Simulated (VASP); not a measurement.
Runs of VASP 6.6.1 on ReP. The structure is that of space group P6_3/mmc (No. 194), or close to it. The cells are those of the table. 

| level | potentials or basis | cell | k mesh | gap on the mesh (eV) | pressure (GPa) |
| --- | --- | --- | --- | --- | --- |
| PBE | VASP PAW PBE potentials, release 64 (Re, P) | a = 3.747, b = 3.747, c = 5.081 Å, angles 90.0, 90.0, 120.0°, 4 atoms | 12 × 12 × 8 | none | 0.4 |
| LDA | VASP PAW LDA potentials, release 64 (Re, P) | a = 3.749, b = 3.749, c = 5.080 Å, angles 90.0, 90.0, 120.0°, 4 atoms | 10 × 10 × 8 | none | (b) |
| PBE | VASP PAW PBE potentials, release 64 (Re, P) | a = 3.677, b = 3.677, c = 5.069 Å, angles 90.0, 90.0, 120.0°, 4 atoms | 10 × 10 × 8 | none | 10.0 |
| PBE | VASP PAW PBE potentials, release 64 (Re, P) | a = 3.749, b = 3.749, c = 5.080 Å, angles 90.0, 90.0, 120.0°, 4 atoms | 10 × 10 × 8 | none | 0.4 |
| PBE | VASP PAW PBE potentials, release 64 (Re, P) | a = 3.713, b = 3.713, c = 5.075 Å, angles 90.0, 90.0, 120.0°, 4 atoms | 10 × 10 × 8 | none | 4.9 |
| PBE | VASP PAW PBE potentials, release 64 (Re, P) | a = 3.643, b = 3.643, c = 5.083 Å, angles 90.0, 90.0, 120.0°, 4 atoms | 10 × 10 × 8 | none | 13.8 |
| PBE | VASP PAW PBE potentials, release 64 (Re, P) | a = 3.909, b = 3.909, c = 5.140 Å, angles 90.0, 90.0, 120.0°, 4 atoms | 10 × 10 × 8 | none | -16.4 |
| PBE+D3(BJ) | VASP PAW PBE potentials, release 64 (Re, P) | a = 3.749, b = 3.749, c = 5.080 Å, angles 90.0, 90.0, 120.0°, 4 atoms | 10 × 10 × 8 | none | (a) |

Alike in all rows: task single point; no spin polarisation; cutoff (eV) 520; smearing gaussian 0.05 eV.

Problem. Fill in the values left out.

Solution. (a) -5.3; (b) -8.6.

Caveats: spin-orbit coupling is left out, which moves the levels of the heavy elements; the cell stands under tension (at least some runs); the cell stands under pressure (at least some runs); three body term missing (at least some runs).

A k mesh can miss the band edges, and the runs leave out spin-orbit coupling on Re.

A gap of «none» marks levels without a gap at the run's occupations.

Wall time of the runs with 4 atoms in the input: LDA single point, 81 s; PBE+D3(BJ) single point, 96 s; PBE single point (6 runs), 84 s to 2.5 min each. They ran on one MPI rank of AMD EPYC 9755. Launch command: `mpirun -np 1 vasp_std > vasp.out`. This isn't a like-for-like benchmark. The hosts were shared with other jobs.
